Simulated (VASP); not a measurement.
# Zn4SiN (P4/mmm) in VASP: notebook

The runs below take Zn4SiN through single point, with PBE.

Everything below comes from runs of VASP 6.6.1. Logs are shortened: lines on timing, memory, paths and dates and some standing lists are left out, and cuts for length are marked.

## 1. The cell of the first run

The structure is tetragonal, space group P4/mmm (No. 123). Conventional cell: a = 3.914 Å, b = 3.914 Å, c = 5.804 Å, α = 90.00°, β = 90.00°, γ = 90.00°. Zn (site symmetry 2mm) has 2 N at 2.36 Å and 2 Si at 2.51 Å and 6 Zn at 2.65 to 3.15 Å within 3.2 Å. Within 3.3 Å of Si (site symmetry 4/mmm) lie 8 Zn at 2.51 Å. Within 3.1 Å of N (site symmetry 4/mmm) lie 8 Zn at 2.36 Å.

The cell was generated, and may not be a known phase.

## 2. Single point, PBE, collinear spin, ferromagnetic start

INCAR

```
SYSTEM = Zn4SiN
PREC = Accurate
ENCUT = 520
EDIFF = 1E-6
ISMEAR = 0
SIGMA = 0.1
LREAL = .False.
LASPH = .True.
NELM = 150
ALGO = Normal
ISIF = 2
LWAVE = .False.
LCHARG = .True.
ISPIN = 2
MAGMOM = 0 0 0 0 0 1
LORBIT = 11
GGA = PE
LELF = .True.
LVHAR = .True.
NBANDS = 42
```

KPOINTS

```
regular mesh
0
Gamma
  4 4 4
  0 0 0
```

POSCAR

```
Zn4SiN
1.0
    3.9144153114      0.0000000000      0.0000000000
    0.0000000000      3.9144153114      0.0000000000
    0.0000000000      0.0000000000      5.8039311519
Zn Si N
4 1 1
Direct
    0.5000000000      0.0000000000      0.7716135882
    0.0000000000      0.5000000000      0.2283864118
    0.5000000000      0.0000000000      0.2283864118
    0.0000000000      0.5000000000      0.7716135882
    0.5000000000      0.5000000000      0.5000000000
    0.0000000000      0.0000000000      0.0000000000
```

Potentials or basis: VASP PAW PBE potentials, release 64 (Zn, Si, N).

Launch:

```sh
cat potpaw_PBE.64/Zn/POTCAR potpaw_PBE.64/Si/POTCAR potpaw_PBE.64/N/POTCAR > POTCAR
mpirun -np 1 vasp_std > vasp.out
```

OUTCAR:

```text
SYSTEM = Zn4SiN
   PREC = Accurate
   ENCUT = 520
   EDIFF = 1E-6
   ISMEAR = 0
   LREAL = .False.
   LASPH = .True.
   NELM = 150
   ISIF = 2
   ISPIN = 2
   LORBIT = 11
   GGA = PE

 ion  position               nearest neighbor table
   1  0.500  0.000  0.772-   6 2.36   6 2.36   5 2.51   5 2.51   3 2.65   4 2.77   4 2.77   4 2.77
                             4 2.77
   2  0.000  0.500  0.228-   6 2.36   6 2.36   5 2.51   5 2.51   4 2.65   3 2.77   3 2.77   3 2.77
                             3 2.77
   3  0.500  0.000  0.228-   6 2.36   6 2.36   5 2.51   5 2.51   1 2.65   2 2.77   2 2.77   2 2.77
                             2 2.77
   4  0.000  0.500  0.772-   6 2.36   6 2.36   5 2.51   5 2.51   2 2.65   1 2.77   1 2.77   1 2.77
                             1 2.77
   5  0.500  0.500  0.500-   1 2.51   2 2.51   3 2.51   4 2.51   1 2.51   3 2.51   2 2.51   4 2.51

   6  0.000  0.000  0.000-   1 2.36   2 2.36   3 2.36   4 2.36   2 2.36   4 2.36   1 2.36   3 2.36

  LATTYP: Found a simple tetragonal cell.
 ALAT       =     3.9144153114
 C/A-ratio  =     1.4827070431

  Lattice vectors:

 A1 = (   3.9144153114,   0.0000000000,   0.0000000000)
 A2 = (   0.0000000000,   3.9144153114,   0.0000000000)
 A3 = (   0.0000000000,   0.0000000000,   5.8039311519)

Analysis of symmetry for initial positions (statically):
=====================================================================
 Subroutine PRICEL returns:
 Original cell was already a primitive cell.

 Routine SETGRP: Setting up the symmetry group for a
 simple tetragonal supercell.

 Subroutine GETGRP returns: Found 16 space group operations
 (whereof 16 operations were pure point group operations)
 out of a pool of 16 trial point group operations.

The static configuration has the point symmetry D_4h.

Analysis of symmetry for dynamics (positions and initial velocities):
=====================================================================
 Subroutine PRICEL returns:
 Original cell was already a primitive cell.

 Routine SETGRP: Setting up the symmetry group for a
 simple tetragonal supercell.

 Subroutine GETGRP returns: Found 16 space group operations
 (whereof 16 operations were pure point group operations)
 out of a pool of 16 trial point group operations.

The dynamic configuration has the point symmetry D_4h.

Analysis of structural, dynamic, and magnetic symmetry:
=====================================================================
 Subroutine PRICEL returns:
 Original cell was already a primitive cell.

 Routine SETGRP: Setting up the symmetry group for a
 simple tetragonal supercell.

 Subroutine GETGRP returns: Found 16 space group operations
 (whereof 16 operations were pure point group operations)
 out of a pool of 16 trial point group operations.

The overall configuration has the point symmetry D_4h.

 Subroutine INISYM returns: Found 16 space group operations
 (whereof 16 operations are pure point group operations),
 and found     1 'primitive' translations

----------------------------------------------------------------------------------------

                                     Primitive cell

  volume of cell :      88.9316

  direct lattice vectors                    reciprocal lattice vectors
     3.914415311  0.000000000  0.000000000     0.255465994  0.000000000  0.000000000
     0.000000000  3.914415311  0.000000000     0.000000000  0.255465994  0.000000000
     0.000000000  0.000000000  5.803931152     0.000000000  0.000000000  0.172297013

  length of vectors
     3.914415311  3.914415311  5.803931152     0.255465994  0.255465994  0.172297013

  position of ions in fractional coordinates (direct lattice)
     0.500000000  0.000000000  0.771613588
     0.000000000  0.500000000  0.228386412
     0.500000000  0.000000000  0.228386412
     0.000000000  0.500000000  0.771613588
     0.500000000  0.500000000  0.500000000
     0.000000000  0.000000000  0.000000000
[... 29 lines left out ...]
     0.000000000  0.000000000  0.000000000

 Subroutine IBZKPT returns following result:
 ===========================================

 Found     18 irreducible k-points:

 Following reciprocal coordinates:
            Coordinates               Weight
  0.000000  0.000000  0.000000      1.000000
  0.250000  0.000000  0.000000      4.000000
  0.500000  0.000000  0.000000      2.000000
  0.250000  0.250000  0.000000      4.000000
  0.500000  0.250000  0.000000      4.000000
  0.500000  0.500000  0.000000      1.000000
[... 10 lines left out ...]
  0.500000  0.250000  0.500000      4.000000
  0.500000  0.500000  0.500000      1.000000
   k-points           NKPTS =     18   k-points in BZ     NKDIM =     18   number of bands    NBANDS=     42
   number of dos      NEDOS =    301   number of ions     NIONS =      6
   total plane-waves  NPLWV =  43200
   dimension x,y,z NGX =    30 NGY =   30 NGZ =   48
   dimension x,y,z NGXF=    60 NGYF=   60 NGZF=   96
   ions per type =               4   1   1
   NGX,Y,Z   is equivalent  to a cutoff of  12.74, 12.74, 13.75 a.u.
   NGXF,Y,Z  is equivalent  to a cutoff of  25.48, 25.48, 27.50 a.u.
 SYSTEM =  Zn4SiN
   PREC   = accura    normal or accurate (medium, high low for compatibility)
   ISTART =      0    job   : 0-new  1-cont  2-samecut
   ICHARG =      2    charge: 1-file 2-atom 10-const
   ISPIN  =      2    spin polarized calculation?
   LNONCOLLINEAR =      F non collinear calculations
   LSORBIT =      F    spin-orbit coupling
   LASPH  =      T    aspherical Exc in radial PAW
   ENCUT  =  520.0 eV  38.22 Ry    6.18 a.u.   7.28  7.28 10.79*2*pi/ulx,y,z
   NELM   =    150;   NELMIN=  2; NELMDL= -5     # of ELM steps
   EDIFF  = 0.1E-05   stopping-criterion for ELM
   LREAL  =      F    real-space projection
[... 7 lines left out ...]
   TEBEG  =    0.0;   TEEND  =   0.0 temperature during run
   PSTRESS=    0.0 pullay stress
   NELECT =      57.0000    total number of electrons
   NUPDOWN=      -1.0000    fix difference up-down
   EMIN   =  10.00;   EMAX   =-10.00  energy-range for DOS
   EFERMI =   0.00;   METHOD = LEGACY
   ISMEAR =     0;   SIGMA  =   0.10  broadening in eV -4-tet -1-fermi 0-gaus
   EFERMI_NEDOS =   21; number of points for ismear=-14 and -15
   IALGO  =     38    algorithm
   IMIX   =      4    mixing-type and parameters
     AMIX     =   0.40;   BMIX     =  1.00
     AMIX_MAG =   1.60;   BMIX_MAG =  1.00
  volume/ion in A,a.u.               =      14.82       100.02
  Fermi-wavevector in a.u.,A,eV,Ry     =   1.411501  2.667350 27.107353  1.992334
  Thomas-Fermi vector in A             =   2.533346
   LORBIT       =     11    0 simple, 1 ext, 2 COOP (PROOUT), +10 PAW based schemes
   GGA     = PE    functional components
   LHFCALC =     F    Hartree Fock is set to
   AEXX    =    0.0000 exact exchange contribution
   IVDW    =     0    specifies the selected vdW correction
   LEPSILON=     F    determine dielectric tensor
   LRPA    =     F    only Hartree local field effects (RPA)
 spin polarized calculation
 Gauss-broadening in eV      SIGMA  =   0.10
  energy-cutoff  :      520.00
  volume of cell :       88.93
 maximum number of plane-waves:      2416
 NGX is ok and might be reduce to    30

 number of electron      56.9999928 magnetization      -0.0008898

 number of electron      56.9999928 magnetization       0.0005034

 Free energy of the ion-electron system (eV)
  ---------------------------------------------------
  ext. energy  EPLUGINS =         0.00000000
  ---------------------------------------------------
  free energy    TOTEN  =       -15.89820246 eV

  energy without entropy =      -15.88337238  energy(sigma->0) =      -15.89078742

 E-fermi :   3.9822     XC(G=0): -11.0221

 val. band max:        3.9634945575   @ k =   0.0000   0.0000   0.0000
 cond. band min:       3.9868551808   @ k =   0.2500   0.2500   0.5000
 fundamental gap:      0.0233606234
 Fermi energy:         3.9821952464

 spin component 1

 k-point     1 :       0.0000    0.0000    0.0000
  band No.  band energies     occupation
      1     -10.7543      1.00000
      2      -6.5586      1.00000
      3      -4.5233      1.00000
      4      -4.1833      1.00000
      5      -4.1706      1.00000
      6      -4.1706      1.00000
[... 763 lines left out ...]
     39      15.0854      0.00000
     40      15.6382      0.00000
 Fermi energy:         3.9821952464

 spin component 2

 k-point     1 :       0.0000    0.0000    0.0000
  band No.  band energies     occupation
      1     -10.7543      1.00000
      2      -6.5586      1.00000
      3      -4.5232      1.00000
      4      -4.1833      1.00000
      5      -4.1706      1.00000
      6      -4.1706      1.00000
[... 763 lines left out ...]
     39      15.0854      0.00000
     40      15.6381      0.00000
 [bands above 40 left out]

------------------------ aborting loop because EDIFF is reached ----------------------------------------

  FORCE on cell =-STRESS in cart. coord.  units (eV):
  Direction    XX          YY          ZZ          XY          YZ          ZX
  --------------------------------------------------------------------------------------
  -------------------------------------------------------------------------------------
  Total        0.2941049      0.2941049      0.0777022      0.0000000     -0.0000000     -0.0000000
  in kB        5.2985461      5.2985461      1.3998700      0.0000000     -0.0000000     -0.0000000
  external PRESSURE =       3.9989874 kB  Pullay stress =       0.0000000 kB

 VOLUME and BASIS-vectors are now :
 -----------------------------------------------------------------------------
  energy-cutoff  :      520.00
  volume of cell :       88.93
      direct lattice vectors                 reciprocal lattice vectors
     3.914415311  0.000000000  0.000000000     0.255465994  0.000000000  0.000000000
     0.000000000  3.914415311  0.000000000     0.000000000  0.255465994  0.000000000
     0.000000000  0.000000000  5.803931152     0.000000000  0.000000000  0.172297013

 POSITION                                       TOTAL-FORCE (eV/Angst)
 -----------------------------------------------------------------------------------
      1.95721      0.00000      4.47839         0.000000      0.000000     -0.014667
      0.00000      1.95721      1.32554        -0.000000      0.000000      0.014667
      1.95721      0.00000      1.32554        -0.000000      0.000000      0.014667
      0.00000      1.95721      4.47839        -0.000000      0.000000     -0.014667
      1.95721      1.95721      2.90197        -0.000000      0.000000      0.000000
      0.00000      0.00000      0.00000        -0.000000      0.000000      0.000000
 -----------------------------------------------------------------------------------
    total drift:                                0.000000     -0.000000     -0.000000

  FREE ENERGIE OF THE ION-ELECTRON SYSTEM (eV)
  ---------------------------------------------------
  free  energy   TOTEN  =       -15.8982024638 eV

  energy  without entropy=      -15.8833723752  energy(sigma->0) =      -15.89078742

 total charge

# of ion       s       p       d       tot
------------------------------------------
    1        0.568   0.424   9.759  10.750
    2        0.568   0.424   9.759  10.750
    3        0.568   0.424   9.759  10.750
    4        0.568   0.424   9.759  10.750
    5        0.736   0.946   0.000   1.682
    6        1.334   2.161   0.000   3.495
--------------------------------------------------
tot          4.342   4.801  39.035  48.178

 magnetization (x)

# of ion       s       p       d       tot
------------------------------------------
    1        0.000   0.000  -0.000   0.000
    2        0.000   0.000  -0.000   0.000
    3        0.000   0.000  -0.000   0.000
    4        0.000   0.000  -0.000   0.000
    5       -0.000   0.000   0.000  -0.000
    6        0.000  -0.000   0.000  -0.000
--------------------------------------------------
tot          0.000   0.000  -0.000   0.000
```

Wall time 2.2 min (1 thread of Intel Xeon 8481C, shared host); peak memory 0.29 GiB.

What came out:

```yaml
Free_energy: -15.8982 eV
Pressure: 0.4 GPa
Largest_force: 0.015 eV/Å
Net_moment: 0.00 μB per cell
Valence_electrons_inside_the_program's_atomic_spheres: Zn 10.75; Si 1.68; N 3.50
```

Forces on the atoms (eV/Å):
```
Zn   0.000  0.000 -0.015
Zn   0.000  0.000  0.015
Zn   0.000  0.000  0.015
Zn   0.000  0.000 -0.015
Si   0.000  0.000  0.000
N    0.000  0.000  0.000
```

Stress tensor (GPa, compression positive):
```
0.53 0.00 0.00
0.00 0.53 0.00
0.00 0.00 0.14
```

Caveat: the k points lie up to 0.40 Å⁻¹ apart.

[end of part 1 of 2]
